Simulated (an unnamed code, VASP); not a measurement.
**Mg3HO3 in VASP and in the unnamed code**

```
Mg O H
1.0
     2.98041    0.00000    0.00000
     0.00000    2.98041    0.00000
     0.00000    0.00000   21.23994
Mg O H
3 3 1
Cartesian
  1.4902 1.4902 4.0000
  0.0000 0.0000 6.1127
  1.4902 1.4902 8.1930
  0.0000 0.0000 4.0000
  1.4902 1.4902 6.1033
  0.0000 0.0000 8.2399
  0.9935 0.0000 10.9699
```

Alike in both runs: task single point; functional PBEsol; k mesh 9 × 9 × 1; occupations gaussian, width 0.05 eV; collinear spin.

|  | VASP | unnamed code |
| --- | --- | --- |
| version | VASP 6.6.1 | unnamed code |
| potentials or method | VASP PAW PBE potentials, release 64 (Mg, O, H) | scalar-relativistic, plane waves, PAW |
| plane-wave cutoff (eV) | 520 | 420 |
| valence electrons in the cell | 25 | 49 |

The unnamed code gave:

* gap on the k mesh at the Fermi level (eV): 1.52
* least direct gap on the mesh (eV): 1.52
* rms of the force components (eV/Å): 0.139
* net moment per atom (μB): 0.14
* size of the moment on the site where the two differ most (μB): 0.84

Q: Which values does VASP return?

A: gap on the k mesh at the Fermi level (eV): 1.52; least direct gap on the mesh (eV): 1.52; rms of the force components (eV/Å): 0.143; net moment per atom (μB): 0.14; size of the moment on the site where the two differ most (μB): 0.36.

VASP's potentials were made for PBE, not for PBEsol, and the unnamed code warns of the same on its side. Site moments also hang on the region over which each program counts them. VASP's potentials hold 25 valence electrons a cell and the unnamed code's 49, so a difference there can come from the potentials and not from the codes.

Time and hardware:

|  | VASP | unnamed code |
| --- | --- | --- |
| wall time | not given | 13 s |
| run on | 1 core | 1 thread |
| processor | virtual AMD Turin | AMD EPYC 9R45 (Zen 5) |
| launch command | `mpirun -np 1 vasp_std > vasp.out` | `dft run input.yaml --threads 1 --pin off --max-ram 3072MiB --backend cpu --events-out ev --progress --plain --runs-dir out` |

Each time is that of a single run on a shared host, so it is rough. A run may also have computed things that aren't shown. The unnamed code was a development build.
